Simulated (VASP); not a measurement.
Set up this calculation in VASP 6.6.1, as the native input.

| Quantity | Value |
| --- | --- |
| Task | single point |
| Functional | PBE |
| Potentials or basis | VASP PAW PBE potentials, release 64 (Ge_d, Cu) |
| Cutoff | 520 eV |
| k mesh | 7 × 7 × 1 |
| Occupations | gaussian, width 0.1 eV |
| Spin | no spin polarisation |
| Dipole correction | yes |
| Further INCAR settings | ALGO = Normal; EDIFF = 1e-06; NBANDS = 42 |

The structure of CuGe4 lies in POSCAR:

```
CuGe4
1.0
    4.0740542205      0.0000000000      0.0000000000
    0.0000000000      4.0740542205      0.0000000000
    0.0000000000      0.0000000000     19.8557568590
Ge Cu
4 1
Direct
    0.0000000000      0.5000000000      0.2014529100
    0.0000000000      0.0000000000      0.2739958855
    0.5000000000      0.0000000000      0.3493666156
    0.5000000000      0.5000000000      0.4208228837
    0.5000000000      1.0000000000      0.4802045123
```

One way to write it, as run:

INCAR

```
ALGO = Normal ; DIPOL = 0.5 0.5 0.345
EDIFF = 1E-6 ; ENCUT = 520
GGA = PE ; IDIPOL = 3
ISIF = 2 ; ISMEAR = 0
LASPH = T ; LCHARG = T
LDIPOL = T ; LELF = T
LREAL = F ; LVACPOTAV = T
LVHAR = T ; LWAVE = F
NBANDS = 42 ; NELM = 80
PREC = Accurate ; SIGMA = 0.1
```

KPOINTS

```
k-points
0
Gamma
  7 7 1
```

Potentials or basis: VASP PAW PBE potentials, release 64 (Ge_d, Cu).

Launch:

```sh
$ cat potpaw_PBE.64/Ge_d/POTCAR potpaw_PBE.64/Cu/POTCAR > POTCAR
$ mpirun -np 1 vasp_std > vasp.out
```

Results of the run:

| Quantity | Value |
| --- | --- |
| Largest force | 0.638 eV/Å |
| Band gap on the k mesh | zero (an odd number of electrons rules out a gap without spin polarisation) |

Caveat: an odd number of electrons without spin polarisation forces a metal; a magnetic or distorted state may lie lower.

Run time: 9.9 min on 1 thread of AMD EPYC 7R43 64-Core Processor (Zen 3), with other jobs on the host, peak memory 0.41 GiB.
